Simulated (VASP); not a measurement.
**C: single point with PBEsol+D4**

C, a sheet with vacuum:

```
C
1.0
     2.45687    0.00000    0.00000
    -1.22843    2.12771    0.00000
     0.00000    0.00000   23.80000
C
2
Direct
  0.33333 0.66667 0.29412
  0.66667 0.33333 0.29412
```

| Quantity | Value |
| --- | --- |
| Program | VASP 6.6.1 |
| Task | single point |
| Functional | PBEsol |
| Dispersion | D4 |
| Potentials or basis | VASP PAW PBE potentials, release 64 (C) |
| Cutoff | 520 eV |
| k mesh | 18 × 18 × 1 |
| Occupations | gaussian, width 0.03 eV |
| Spin | no spin polarisation |
| Dipole correction | yes |
| Further INCAR settings | ALGO = Normal; EDIFF = 1e-06; NBANDS = 11; NELMDL = -8 |

| Quantity | Value |
| --- | --- |
| Band gap on the k mesh | zero (filled and empty bands touch) |
| Dispersion energy per atom | -0.049 eV |

Levels at points of the mesh, in eV from the Fermi level:
```tsv
k point	band 2	band 3	band 4	band 5	band 6	band 7
(0.00, 0.00, 0.00)	-7.72	-3.00	-3.00	3.37	4.15	4.37
(0.50, 0.00, 0.00)	-13.31	-6.43	-2.39	1.66	7.45	11.26
```

It took 75 s on 1 thread of Intel Xeon 8481C (shared host), peak memory 0.24 GiB.
